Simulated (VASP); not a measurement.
The system is Fe.

```
CELL_PARAMETERS angstrom
0.00000 1.79995 1.79995
1.79995 0.00000 1.79995
1.79995 1.79995 0.00000
ATOMIC_POSITIONS crystal
Fe 0.00000 0.00000 0.00000
```

This isn't the form of Fe at room conditions, which is bcc.

| Property | Result |
| --- | --- |
| Program | VASP 6.6.1 |
| Task | relaxation of cell and atoms |
| Functional | PBEsol |
| Potentials or basis | VASP PAW PBE potentials, release 64 (Fe) |
| Cutoff | 540 eV |
| k mesh | 20 × 20 × 20 |
| Occupations | gaussian, width 0.1 eV |
| Spin | collinear spin, ferromagnetic start |
| Starting moments | [2.97] μB |

At the start: pressure -3.9 GPa; volume 11.66 Å³/atom.

Question: Where does the relaxation end?

Answer: Over 6 steps the energy falls by 132.3 meV/atom and the volume is 9.87 Å³/atom (-15.4 %); space group Fm-3m (No. 225, to 0.1 Å) before and after; moment 0.23 μB per cell.

The path:
```
step  energy change (eV)  largest force (eV/Å)  pressure (GPa)  volume (Å³)
   1              0.0000                0.0000           -3.87        11.66
   2             -0.0330                0.0000          -20.92        11.19
   3             -0.1323                0.0000            0.16         9.86
   4             -0.1322                0.0000           -0.81         9.89
   5             -0.1323                0.0000           -0.27         9.87
   6             -0.1323                0.0000           -0.01         9.87
```

Final structure:
```xyz
1
Lattice="0.0000 1.7023 1.7023 1.7023 0.0000 1.7023 1.7023 1.7023 0.0000" Properties=species:S:1:pos:R:3 pbc="T T T"
Fe    0.0000    0.0000    0.0000
```

Caveat: the volume moved by over 15 % at a fixed basis, so the end points are rough; the PAW data sets were made with another functional, which shifts forces and pressure a little.

Time and hardware: the PBEsol cell relaxation behind this took 2.2 min of wall time on 4 MPI ranks of AMD EPYC 7R13 (Zen 3). Command: `mpirun -np 4 vasp_std > vasp.out`. The host was shared with other jobs.
